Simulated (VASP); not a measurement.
Here is a VASP 6.6.1 calculation.

The input INCAR:

```
PREC = Accurate ; ENCUT = 600
EDIFF = 1E-6 ; ISMEAR = 0
SIGMA = 0.2 ; LREAL = False
LASPH = True ; NELM = 120
ALGO = Normal ; ISIF = 2
LWAVE = False ; LCHARG = False
GGA = PE ; NBANDS = 36
GGA_COMPAT = False
```

The input KPOINTS:

```
regular mesh
0
Gamma
  4 4 4
```

File POSCAR:

```
Nb3Si2O
1.0
    4.6885495740     -0.0000000027      0.0000000000
   -2.3442747846      4.0604030393      0.0000000000
    0.0000000000      0.0000000000      4.9098840548
Nb Si O
3 2 1
Direct
    0.3333333333      0.6666666667      0.5000000000
    0.6666666667      0.3333333333      0.5000000000
    0.0000000000      0.0000000000      0.0000000000
    0.3333333333      0.6666666667      0.0000000000
    0.6666666667      0.3333333333      0.0000000000
    0.0000000000      0.0000000000      0.5000000000
```

Potentials or basis: VASP PAW PBE potentials, release 64 (Nb_sv, Si, O).

Run with:

```console
$ cat potpaw_PBE.64/Nb_sv/POTCAR potpaw_PBE.64/Si/POTCAR potpaw_PBE.64/O/POTCAR > POTCAR
$ mpirun -np 1 vasp_std > vasp.out
```

Question: Estimate the band gap on the k mesh.

Answer: Zero (an odd number of electrons rules out a gap without spin polarisation).

Question: Estimate the pressure.

Answer: -0.4 GPa.

Caveat: the k points lie up to 0.39 Å⁻¹ apart, too coarse for converged energies and pressures of a metal; an odd number of electrons without spin polarisation forces a metal; a magnetic or distorted state may lie lower.

Timing: the PBE single point behind this (6 atoms in its input) took 78 s of wall time on one MPI rank of Intel Xeon 8481C. The host was shared with other jobs, which can slow a run.
